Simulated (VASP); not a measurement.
AgB:

```xyz
2
Lattice="2.8327 0.0000 0.0000 -1.4164 2.4532 0.0000 0.0000 0.0000 4.2782" Properties=species:S:1:pos:R:3 pbc="T T T"
Ag    0.0000    0.0000    0.0000
B     0.0000    0.0000    2.1391
```

The cell was generated, and may not be a known phase.

```yaml
Program: VASP 6.6.1
Task: relaxation of cell and atoms
Functional: PBE
Potentials_or_basis: VASP PAW PBE potentials, release 64 (Ag, B)
Cutoff: 600 eV
k_mesh: 24 × 24 × 14
Occupations: gaussian, width 0.1 eV
Spin: no spin polarisation
```

At the start: pressure -0.4 GPa; volume 14.87 Å³/atom.

Where does the relaxation end?

Over 5 steps the energy falls by 2.9 meV/atom and the volume is 14.64 Å³/atom (-1.5 %); space group P6/mmm (No. 191, to 0.1 Å) before and after.

Step by step:
| step | energy change (eV) | largest force (eV/Å) | pressure (GPa) | volume (Å³) |
| --- | --- | --- | --- | --- |
| 1 | 0.0000 | 0.0000 | -0.43 | 29.73 |
| 2 | -0.0050 | 0.0000 | -0.88 | 29.56 |
| 3 | -0.0050 | 0.0000 | -0.89 | 29.55 |
| 4 | -0.0056 | 0.0000 | 0.36 | 29.16 |
| 5 | -0.0057 | 0.0000 | -0.01 | 29.27 |

Final structure:
```xyz
2
Lattice="2.7990 0.0000 0.0000 -1.3995 2.4240 0.0000 0.0000 0.0000 4.3143" Properties=species:S:1:pos:R:3 pbc="T T T"
Ag    0.0000    0.0000    4.3143
B     0.0000    0.0000    2.1571
```

Cost: the PBE cell relaxation behind this (2 atoms in its input) took 4.6 min on one MPI rank of Intel Xeon Platinum 8488C (Sapphire Rapids). Launch command: `mpirun -np 1 vasp_std > vasp.out`. The host was shared with other jobs.
